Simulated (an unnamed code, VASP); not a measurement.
## ScAl3 in VASP and in the unnamed code

```
CELL_PARAMETERS angstrom
4.06386 0.00000 0.00000
0.00000 4.06386 0.00000
0.00000 0.00000 4.06386
ATOMIC_POSITIONS crystal
Sc 0.00000 0.00000 0.00000
Al 0.50000 0.00000 0.50000
Al 0.00000 0.50000 0.50000
Al 0.50000 0.50000 0.00000
```

Alike in both runs: task single point; functional PBE; k mesh 10 × 10 × 10; occupations gaussian, width 0.1 eV; no spin polarisation.

```csv
,VASP,unnamed code
version,VASP 6.6.1,unnamed code
potentials or method,"VASP PAW PBE potentials, release 64 (Sc_sv, Al)","scalar-relativistic, plane waves, PAW"
plane-wave cutoff (eV),520,420
valence electrons in the cell,20,20
```

|  | VASP | unnamed code | unnamed code less VASP |
| --- | --- | --- | --- |
| gap on the k mesh at the Fermi level (eV) | none | none | - |
| pressure (GPa) | 2.8 | 2.8 | -0.02 |

A gap of «none» marks a metal or a gap that the smearing closes. With one functional, cell and mesh, what is left measures potentials, basis and numerics.

Time and hardware:

- unnamed code: 4.3 s of wall time on 1 thread of an AMD EPYC 7R43 (Zen 3), started by `dft run input.yaml --threads 1 --pin off --max-ram 2560MiB --backend cpu --events-out ev --progress --plain --runs-dir out`.

Each time is that of a single run on a shared host, so it is rough. A run may also have computed things that aren't shown. The unnamed code was a development build. These times show the scale of the cost.
